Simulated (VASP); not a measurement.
A run of VASP 6.6.1 is set up as follows.

Contents of INCAR:

```
SYSTEM = Al
ALGO = Normal
EDIFF = 1E-6
ENCUT = 500
GGA = PE
GGA_COMPAT = .False.
ISIF = 2
ISMEAR = -1
LASPH = .True.
LCHARG = .True.
LELF = .True.
LREAL = .False.
LVHAR = .True.
LWAVE = .False.
NBANDS = 10
NELM = 120
PREC = Accurate
SIGMA = 0.05
```

File KPOINTS:

```
k-points
0
Gamma
  7 7 10
  0 0 0
```

File POSCAR:

```
Al
1.0
    4.6359042081      0.0000000000      0.0000000000
   -2.3179572021      4.0148070573      0.0000000000
    0.0000000000      0.0000000000      2.8079423401
Al
2
Direct
    0.3333300000      0.6666700000      0.5000000000
    0.6666700000      0.3333300000      0.5000000000
```

Potentials or basis: VASP PAW PBE potentials, release 64 (Al).

The run is started by

```bash
$ cat potpaw_PBE.64/Al/POTCAR > POTCAR
$ mpirun -np 1 vasp_std > vasp.out
```

Q: Estimate the band gap on the k mesh.

A: Zero (bands 3 and 4 overlap by 3.12 eV).

Q: Estimate the pressure.

A: -2.3 GPa.

Stress tensor (GPa, compression positive):
```
-2.12  0.00  0.00
 0.00 -2.11  0.00
 0.00  0.00 -2.78
```

Timing: the PBE single point behind this (2 atoms in its input) took 23 s (wall time) on one MPI rank of Intel Xeon 8481C. The host was shared with other jobs, which can slow a run.
